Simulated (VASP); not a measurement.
Runs of VASP 6.6.1 on Ag. The structure is that of space group Fm-3m (No. 225), or close to it. The cells are those of the table. 

| task | cell | gap on the mesh (eV) | pressure (GPa) |
| --- | --- | --- | --- |
| single point | a = 2.866 Å, angles 60.0°, 1 atom | none | -0.2 |
| single point | a = 2.785 Å, angles 60.0°, 1 atom | none | 12.7 |
| single point | a = 2.782 Å, angles 60.0°, 1 atom | none | (a) |
| relaxation of cell and atoms | relaxed to 13 GPa from a = 2.782 Å, angles 60.0°, 1 atom | none | 13.0 |

Alike in all rows: level PBEsol; potentials or basis VASP PAW PBE potentials, release 64 (Ag); no spin polarisation; k mesh 17 × 17 × 17; cutoff (eV) 500; smearing fermi-dirac 0.05 eV.

Problem. Estimate the missing entries.

Solution. (a) 13.1.

Caveats: the PAW data sets were made with another functional, which shifts forces and pressure a little; the cell stands under pressure (at least some runs); the cell is relaxed towards a set pressure, so the run minimises the enthalpy, not the energy (at least some runs).

A k mesh can miss the band edges, and the runs leave out spin-orbit coupling on Ag.

A gap of «none» marks levels without a gap at the run's occupations.

Wall-clock times: PBEsol single point (3 runs), 15 to 22 s each; PBEsol cell relaxation, 27 s. They ran on one MPI rank of Intel Xeon (Emerald Rapids) or Intel Xeon 8481C. Launch command: `mpirun -np 1 vasp_std > vasp.out`. This isn't a like-for-like benchmark. The hosts were shared, so the times are rough.
